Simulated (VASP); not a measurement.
# GaSb in VASP: further runs

GaSb is run at these levels: PBE+D3(BJ); tasks: single point.

Program: VASP 6.6.1. These are calculated values, not measurements. Logs are shortened: lines on timing, memory, paths and dates and some standing lists are left out, and cuts for length are marked.

## (1) The cell of the first run

The cell holds a slab with vacuum, 2 atoms: a = 4.349 Å, b = 4.349 Å, c = 18.910 Å, α = 90.00°, β = 90.00°, γ = 120.00°.

## (2) Single point, PBE+D3(BJ)

File INCAR:

```
SYSTEM = GaSb
  ALGO = Normal
  DIPOL = 0.5 0.5 0.257
  EDIFF = 1E-6
  ENCUT = 400
  GGA = PE
  GGA_COMPAT = .False.
  IDIPOL = 3
  ISIF = 2
  ISMEAR = 0
  IVDW = 12
  LASPH = .True.
  LCHARG = .False.
  LDIPOL = .True.
  LREAL = .False.
  LWAVE = .False.
  NBANDS = 16
  NELM = 120
  NELMDL = -8
  PREC = Accurate
  SIGMA = 0.05
```

File KPOINTS:

```
k-points
0
Gamma
  6 6 1
  0 0 0
```

File POSCAR:

```
GaSb
1.0
    4.3491655498      0.0000000000      0.0000000000
   -2.1745827749      3.7664878514      0.0000000000
    0.0000000000      0.0000000000     18.9102909690
Ga Sb
1 1
Direct
    0.3333333333      0.6666666667      0.2752546480
    0.6666666667      0.3333333333      0.2379656668
```

Potentials or basis: VASP PAW PBE potentials, release 64 (Ga_d, Sb).

Command:

```bash
$ cat potpaw_PBE.64/Ga_d/POTCAR potpaw_PBE.64/Sb/POTCAR > POTCAR
$ mpirun -np 1 vasp_std > vasp.out
```

OUTCAR:

```text
SYSTEM = GaSb
   EDIFF = 1E-6
   ENCUT = 400
   GGA = PE
   ISIF = 2
   ISMEAR = 0
   IVDW = 12
   LASPH = .True.
   LREAL = .False.
   NELM = 120
   NELMDL = -8
   PREC = Accurate
 IVDW          = 12

 ion  position               nearest neighbor table
   1  0.333  0.667  0.275-   2 2.61   2 2.61   2 2.61
   2  0.667  0.333  0.238-   1 2.61   1 2.61   1 2.61

  LATTYP: Found a hexagonal cell.
 ALAT       =     4.3491655498
 C/A-ratio  =     4.3480273980

  Lattice vectors:

 A1 = (   4.3491655498,   0.0000000000,   0.0000000000)
 A2 = (  -2.1745827749,   3.7664878514,   0.0000000000)
 A3 = (   0.0000000000,   0.0000000000,  18.9102909690)

Analysis of symmetry for initial positions (statically):
=====================================================================
 Subroutine PRICEL returns:
 Original cell was already a primitive cell.

 Routine SETGRP: Setting up the symmetry group for a
 hexagonal supercell.

 Subroutine GETGRP returns: Found  6 space group operations
 (whereof  6 operations were pure point group operations)
 out of a pool of 24 trial point group operations.

The static configuration has the point symmetry C_3v.

Analysis of symmetry for dynamics (positions and initial velocities):
=====================================================================
 Subroutine PRICEL returns:
 Original cell was already a primitive cell.

 Routine SETGRP: Setting up the symmetry group for a
 hexagonal supercell.

 Subroutine GETGRP returns: Found  6 space group operations
 (whereof  6 operations were pure point group operations)
 out of a pool of 24 trial point group operations.

The dynamic configuration has the point symmetry C_3v.

 Subroutine INISYM returns: Found  6 space group operations
 (whereof  6 operations are pure point group operations),
 and found     1 'primitive' translations

----------------------------------------------------------------------------------------

                                     Primitive cell

  volume of cell :     309.7710

  direct lattice vectors                    reciprocal lattice vectors
     4.349165550  0.000000000  0.000000000     0.229929164  0.132749665  0.000000000
    -2.174582775  3.766487851  0.000000000     0.000000000  0.265499330  0.000000000
     0.000000000  0.000000000 18.910290969     0.000000000  0.000000000  0.052881259

  length of vectors
     4.349165550  4.349165550 18.910290969     0.265499330  0.265499330  0.052881259

  position of ions in fractional coordinates (direct lattice)
     0.333333333  0.666666667  0.275254648
     0.666666667  0.333333333  0.237965667

  ion indices of the primitive-cell ions
   primitive index   ion index
                 1           1
                 2           2

----------------------------------------------------------------------------------------

 KPOINTS: k-points

Automatic generation of k-mesh.
 Grid dimensions read from file:
 generate k-points for:    6    6    1

 Generating k-lattice:

  Cartesian coordinates                     Fractional coordinates (reciprocal lattice)
     0.038321527  0.022124944  0.000000000     0.166666667  0.000000000  0.000000000
     0.000000000  0.044249888  0.000000000     0.000000000  0.166666667  0.000000000
     0.000000000  0.000000000  0.052881259     0.000000000  0.000000000  1.000000000

  Length of vectors
     0.044249888  0.044249888  0.052881259

  Shift w.r.t. Gamma in fractional coordinates (k-lattice)
     0.000000000  0.000000000  0.000000000

 Subroutine IBZKPT returns following result:
 ===========================================

 Found      7 irreducible k-points:

 Following reciprocal coordinates:
            Coordinates               Weight
  0.000000  0.000000  0.000000      1.000000
  0.166667 -0.000000  0.000000      6.000000
  0.333333  0.000000  0.000000      6.000000
  0.500000 -0.000000  0.000000      3.000000
  0.166667  0.166667  0.000000      6.000000
  0.333333  0.166667  0.000000     12.000000
  0.333333  0.333333  0.000000      2.000000
   k-points           NKPTS =      7   k-points in BZ     NKDIM =      7   number of bands    NBANDS=     16
   number of dos      NEDOS =    301   number of ions     NIONS =      2
   total plane-waves  NPLWV =  98784
   dimension x,y,z NGX =    28 NGY =   28 NGZ =  126
   dimension x,y,z NGXF=    56 NGYF=   56 NGZF=  252
   ions per type =               1   1
   NGX,Y,Z   is equivalent  to a cutoff of  10.70, 10.70, 11.08 a.u.
   NGXF,Y,Z  is equivalent  to a cutoff of  21.41, 21.41, 22.15 a.u.
 SYSTEM =  GaSb
   PREC   = accura    normal or accurate (medium, high low for compatibility)
   ISTART =      0    job   : 0-new  1-cont  2-samecut
   ICHARG =      2    charge: 1-file 2-atom 10-const
   ISPIN  =      1    spin polarized calculation?
   LNONCOLLINEAR =      F non collinear calculations
   LSORBIT =      F    spin-orbit coupling
   LASPH  =      T    aspherical Exc in radial PAW
   ENCUT  =  400.0 eV  29.40 Ry    5.42 a.u.   7.09  7.09 30.84*2*pi/ulx,y,z
   NELM   =    120;   NELMIN=  2; NELMDL= -8     # of ELM steps
   EDIFF  = 0.1E-05   stopping-criterion for ELM
   LREAL  =      F    real-space projection
   EDIFFG = 0.1E-04   stopping-criterion for IOM
   NSW    =      0    number of steps for IOM
   IBRION =     -1    ionic relax: 0-MD 1-quasi-New 2-CG
   NFREE  =      0    steps in history (QN), initial steepest desc. (CG)
   ISIF   =      2    stress and relaxation
   ISYM   =      2    0-nonsym 1-usesym 2-fastsym
   POTIM  = 0.5000    time-step for ionic-motion
   TEBEG  =    0.0;   TEEND  =   0.0 temperature during run
   PSTRESS=    0.0 pullay stress
   NELECT =      18.0000    total number of electrons
   NUPDOWN=      -1.0000    fix difference up-down
   EMIN   =  10.00;   EMAX   =-10.00  energy-range for DOS
   EFERMI =   0.00;   METHOD = LEGACY
   ISMEAR =     0;   SIGMA  =   0.05  broadening in eV -4-tet -1-fermi 0-gaus
   EFERMI_NEDOS =   21; number of points for ismear=-14 and -15
   IALGO  =     38    algorithm
   IMIX   =      4    mixing-type and parameters
     AMIX     =   0.40;   BMIX     =  1.00
     AMIX_MAG =   1.60;   BMIX_MAG =  1.00
  volume/ion in A,a.u.               =     154.89      1045.22
  Fermi-wavevector in a.u.,A,eV,Ry     =   0.634092  1.198260  5.470526  0.402072
  Thomas-Fermi vector in A             =   1.697970
   LORBIT       =      0    0 simple, 1 ext, 2 COOP (PROOUT), +10 PAW based schemes
   GGA     = PE    functional components
   LHFCALC =     F    Hartree Fock is set to
   AEXX    =    0.0000 exact exchange contribution
   IVDW    =    12    specifies the selected vdW correction
   LEPSILON=     F    determine dielectric tensor
   LRPA    =     F    only Hartree local field effects (RPA)
 non-spin polarized calculation
 Gauss-broadening in eV      SIGMA  =   0.05
  energy-cutoff  :      400.00
  volume of cell :      309.77
 maximum number of plane-waves:      5661
   NGX = 15   NGY = 15   NGZ = 61

 number of electron      17.9999999 magnetization

 dipolmoment           0.000000      0.000000     -0.046045 electrons x Angstroem

 Free energy of the ion-electron system (eV)
  ---------------------------------------------------
  ext. energy  EPLUGINS =         0.00000000
  ---------------------------------------------------
  free energy    TOTEN  =        -6.57851578 eV

  energy without entropy =       -6.57851578  energy(sigma->0) =       -6.57851578

 E-fermi :  -2.9189     XC(G=0):  -2.3639

 val. band max:       -3.1945840494   @ k =   0.0000   0.0000   0.0000
 cond. band min:      -2.2743152066   @ k =   0.0000   0.0000   0.0000
 fundamental gap:      0.9202688429
 Fermi energy:        -2.9189209128

 k-point     1 :       0.0000    0.0000    0.0000
  band No.  band energies     occupation
      1     -17.7790      2.00000
      2     -17.7237      2.00000
      3     -17.7237      2.00000
      4     -17.6587      2.00000
      5     -17.6587      2.00000
      6     -13.1281      2.00000
      7      -5.7107      2.00000
      8      -3.1946      2.00000
      9      -3.1946      2.00000
     10      -2.2743      0.00000
     11      -0.2602      0.00000
     12       1.0201      0.00000
     13       1.0201      0.00000
     14       1.4990      0.00000
     15       1.7232      0.00000
     16       2.5806      0.00000

 k-point     2 :       0.1667   -0.0000    0.0000
  band No.  band energies     occupation
      1     -17.7746      2.00000
      2     -17.7277      2.00000
      3     -17.7239      2.00000
      4     -17.6613      2.00000
      5     -17.6545      2.00000
      6     -12.8821      2.00000
      7      -6.1585      2.00000
      8      -4.5439      2.00000
      9      -3.6391      2.00000
     10      -0.9833      0.00000
     11      -0.1509      0.00000
     12       1.1247      0.00000
     13       1.7708      0.00000
     14       1.9001      0.00000
     15       1.9523      0.00000
     16       2.5371      0.00000

 k-point     3 :       0.3333    0.0000    0.0000
  band No.  band energies     occupation
      1     -17.7653      2.00000
      2     -17.7360      2.00000
      3     -17.7243      2.00000
      4     -17.6664      2.00000
      5     -17.6458      2.00000
      6     -12.2169      2.00000
      7      -7.9162      2.00000
      8      -4.2783      2.00000
      9      -4.2715      2.00000
     10      -1.4091      0.00000
     11      -0.4768      0.00000
     12       1.7045      0.00000
     13       2.6212      0.00000
     14       3.0043      0.00000
     15       3.3762      0.00000
     16       3.8134      0.00000

 k-point     4 :       0.5000   -0.0000    0.0000
  band No.  band energies     occupation
      1     -17.7600      2.00000
      2     -17.7407      2.00000
      3     -17.7245      2.00000
      4     -17.6689      2.00000
      5     -17.6413      2.00000
      6     -11.6753      2.00000
      7      -8.9303      2.00000
      8      -4.5320      2.00000
      9      -3.7774      2.00000
     10      -1.9158      0.00000
     11      -0.8917      0.00000
     12       2.4291      0.00000
     13       3.2131      0.00000
     14       3.7310      0.00000
     15       3.8201      0.00000
     16       4.0774      0.00000

 k-point     5 :       0.1667    0.1667    0.0000
  band No.  band energies     occupation
      1     -17.7674      2.00000
      2     -17.7335      2.00000
      3     -17.7246      2.00000
      4     -17.6647      2.00000
      5     -17.6485      2.00000
      6     -12.4194      2.00000
      7      -7.3613      2.00000
      8      -4.5864      2.00000
      9      -4.3772      2.00000
     10      -0.7017      0.00000
     11       0.4041      0.00000
     12       1.0425      0.00000
     13       2.0668      0.00000
     14       2.3365      0.00000
     15       2.8078      0.00000
     16       3.0395      0.00000

 k-point     6 :       0.3333    0.1667    0.0000
  band No.  band energies     occupation
      1     -17.7586      2.00000
      2     -17.7407      2.00000
      3     -17.7256      2.00000
      4     -17.6680      2.00000
      5     -17.6426      2.00000
      6     -11.7110      2.00000
      7      -8.7115      2.00000
      8      -5.3443      2.00000
      9      -3.6835      2.00000
     10      -1.5730      0.00000
     11       0.4652      0.00000
     12       2.1060      0.00000
     13       2.4500      0.00000
     14       3.5692      0.00000
     15       3.6873      0.00000
     16       3.9158      0.00000

 k-point     7 :       0.3333    0.3333    0.0000
  band No.  band energies     occupation
      1     -17.7519      2.00000
      2     -17.7458      2.00000
      3     -17.7268      2.00000
      4     -17.6685      2.00000
      5     -17.6418      2.00000
      6     -11.3638      2.00000
      7      -9.0886      2.00000
      8      -6.0044      2.00000
      9      -3.2290      2.00000
     10      -1.9330      0.00000
     11       1.5104      0.00000
     12       2.6881      0.00000
     13       3.1967      0.00000
     14       3.5407      0.00000
     15       3.7521      0.00000
     16       3.7993      0.00000

------------------------ aborting loop because EDIFF is reached ----------------------------------------

 vacuum level on the upper side and lower side of the slab       (xc-potential included)        -0.315         0.138

 Edisp (eV)   -0.28280

 E8    (eV) :    -0.1412

  FORCE on cell =-STRESS in cart. coord.  units (eV):
  Direction    XX          YY          ZZ          XY          YZ          ZX
  --------------------------------------------------------------------------------------
  -------------------------------------------------------------------------------------
  Total      -0.01839    -0.01839    -0.04378     0.00000     0.00000     0.00000
  in kB      -0.09512    -0.09512    -0.22642     0.00000     0.00000     0.00000
  external pressure =       -0.14 kB  Pullay stress =        0.00 kB

 VOLUME and BASIS-vectors are now :
 -----------------------------------------------------------------------------
  energy-cutoff  :      400.00
  volume of cell :      309.77
      direct lattice vectors                 reciprocal lattice vectors
     4.349165550  0.000000000  0.000000000     0.229929164  0.132749665  0.000000000
    -2.174582775  3.766487851  0.000000000     0.000000000  0.265499330  0.000000000
     0.000000000  0.000000000 18.910290969     0.000000000  0.000000000  0.052881259

 POSITION                                       TOTAL-FORCE (eV/Angst)
 -----------------------------------------------------------------------------------
     -0.00000      2.51099      5.20515        -0.000000     -0.000000      0.021031
      2.17458      1.25550      4.50000         0.000000      0.000000     -0.021031
 -----------------------------------------------------------------------------------
    total drift:                               -0.000002     -0.000000      0.000418

  FREE ENERGIE OF THE ION-ELECTRON SYSTEM (eV)
  ---------------------------------------------------
  free  energy   TOTEN  =        -6.8613204632 eV

  energy  without entropy=       -6.8613204632  energy(sigma->0) =       -6.86132046

 vacuum level on the upper side and lower side of the slab         1.421         1.904
```

Wall time 33 s (1 thread of AMD EPYC 7R13 (Zen 3), shared host); peak memory 0.26 GiB.

Results:

- Free energy: -6.8613 eV
- Largest force: 0.021 eV/Å
- Band gap on the k mesh: 0.92 eV
- Dispersion energy per atom: -0.141 eV

Forces on the atoms (eV/Å):
```
Ga   0.000  0.000  0.021
Sb   0.000  0.000 -0.021
```

Caveat: spin-orbit coupling is left out, which moves the levels of the heavy elements.

## (3) Single point, PBE+D3(BJ)

File INCAR:

```
ALGO = Normal
DIPOL = 0.5 0.5 0.257
EDIFF = 1E-6
ENCUT = 400
GGA = PE
GGA_COMPAT = False
IDIPOL = 3
ISIF = 2
ISMEAR = 0
IVDW = 12
LASPH = True
LCHARG = False
LDIPOL = True
LREAL = False
LWAVE = False
NBANDS = 16
NELM = 120
NELMDL = -8
PREC = Accurate
SIGMA = 0.05
```

File KPOINTS:

```
k-points
0
Gamma
  6 6 1
```

POSCAR is that of step 2.

Potentials or basis: VASP PAW PBE potentials, release 64 (Ga_d, Sb).

Command:

```bash
$ cat potpaw_PBE.64/Ga_d/POTCAR potpaw_PBE.64/Sb/POTCAR > POTCAR
$ mpirun -np 1 vasp_std > vasp.out
```

OUTCAR:

```text
EDIFF = 1E-6
   ENCUT = 400
   GGA = PE
   ISIF = 2
   ISMEAR = 0
   IVDW = 12
   LASPH = True
   LREAL = False
   NELM = 120
   NELMDL = -8
   PREC = Accurate
 IVDW          = 12

 ion  position               nearest neighbor table
   1  0.333  0.667  0.275-   2 2.61   2 2.61   2 2.61
   2  0.667  0.333  0.238-   1 2.61   1 2.61   1 2.61

  LATTYP: Found a hexagonal cell.
 ALAT       =     4.3491655498
 C/A-ratio  =     4.3480273980

  Lattice vectors:

 A1 = (   4.3491655498,   0.0000000000,   0.0000000000)
 A2 = (  -2.1745827749,   3.7664878514,   0.0000000000)
 A3 = (   0.0000000000,   0.0000000000,  18.9102909690)

Analysis of symmetry for initial positions (statically):
=====================================================================
 Subroutine PRICEL returns:
 Original cell was already a primitive cell.

 Routine SETGRP: Setting up the symmetry group for a
 hexagonal supercell.

 Subroutine GETGRP returns: Found  6 space group operations
 (whereof  6 operations were pure point group operations)
 out of a pool of 24 trial point group operations.
[... 150 lines left out ...]
 cond. band min:      -2.2743152066   @ k =   0.0000   0.0000   0.0000
 fundamental gap:      0.9202688429
 Fermi energy:        -2.9189209128

 k-point     1 :       0.0000    0.0000    0.0000
  band No.  band energies     occupation
      1     -17.7790      2.00000
      2     -17.7237      2.00000
      3     -17.7237      2.00000
      4     -17.6587      2.00000
      5     -17.6587      2.00000
      6     -13.1281      2.00000
[... 110 lines left out ...]
      3     -17.7268      2.00000
      4     -17.6685      2.00000
      5     -17.6418      2.00000
      6     -11.3638      2.00000
[... 8 lines left out ...]
     15       3.7521      0.00000
     16       3.7993      0.00000

------------------------ aborting loop because EDIFF is reached ----------------------------------------

 vacuum level on the upper side and lower side of the slab       (xc-potential included)        -0.315         0.138

 Edisp (eV)   -0.28280

 E8    (eV) :    -0.1412

  FORCE on cell =-STRESS in cart. coord.  units (eV):
  Direction    XX          YY          ZZ          XY          YZ          ZX
  --------------------------------------------------------------------------------------
  -------------------------------------------------------------------------------------
  Total      -0.01839    -0.01839    -0.04378     0.00000     0.00000     0.00000
  in kB      -0.09512    -0.09512    -0.22642     0.00000     0.00000     0.00000
  external pressure =       -0.14 kB  Pullay stress =        0.00 kB

 VOLUME and BASIS-vectors are now :
 -----------------------------------------------------------------------------
  energy-cutoff  :      400.00
  volume of cell :      309.77
      direct lattice vectors                 reciprocal lattice vectors
     4.349165550  0.000000000  0.000000000     0.229929164  0.132749665  0.000000000
    -2.174582775  3.766487851  0.000000000     0.000000000  0.265499330  0.000000000
     0.000000000  0.000000000 18.910290969     0.000000000  0.000000000  0.052881259

 POSITION                                       TOTAL-FORCE (eV/Angst)
 -----------------------------------------------------------------------------------
     -0.00000      2.51099      5.20515        -0.000000     -0.000000      0.021031
      2.17458      1.25550      4.50000         0.000000      0.000000     -0.021031
 -----------------------------------------------------------------------------------
    total drift:                               -0.000002     -0.000000      0.000418

  FREE ENERGIE OF THE ION-ELECTRON SYSTEM (eV)
  ---------------------------------------------------
  free  energy   TOTEN  =        -6.8613204632 eV

  energy  without entropy=       -6.8613204632  energy(sigma->0) =       -6.86132046

 vacuum level on the upper side and lower side of the slab         1.421         1.904
```

OSZICAR:

```text
N       E                     dE             d eps       ncg     rms          rms(c)
DAV:   1     0.605993453384E+02    0.60599E+02   -0.64648E+03   280   0.682E+02
DAV:   2    -0.240362276750E+01   -0.63003E+02   -0.61711E+02   280   0.153E+02
DAV:   3    -0.658570604416E+01   -0.41821E+01   -0.41688E+01   288   0.435E+01
[... 16 lines left out ...]
DAV:  20    -0.657849225595E+01   -0.31604E-04   -0.24523E-06   208   0.477E-03    0.102E-03
DAV:  21    -0.657850293201E+01   -0.10676E-04   -0.36232E-07   216   0.198E-03    0.572E-04
DAV:  22    -0.657851379155E+01   -0.10860E-04   -0.67093E-07   200   0.187E-03    0.264E-04
DAV:  23    -0.657851515025E+01   -0.13587E-05   -0.26588E-08   192   0.694E-04    0.941E-05
DAV:  24    -0.657851577797E+01   -0.62772E-06   -0.21800E-08   184   0.505E-04
   1 F= -.68613205E+01 E0= -.68613205E+01  d E =-.987178E-16
```

It took 33 s on 1 thread of AMD EPYC 7R13 (Zen 3), shared host; peak memory 0.25 GiB.

Results:

```
Free energy                : -6.8613 eV
Largest force              : 0.021 eV/Å
Band gap on the k mesh     : 0.92 eV
Dispersion energy per atom : -0.141 eV
```

Forces in eV/Å, atoms in the order of the input:
```
Ga   0.000  0.000  0.021
Sb   0.000  0.000 -0.021
```

Caveat: spin-orbit coupling is left out, which moves the levels of the heavy elements.
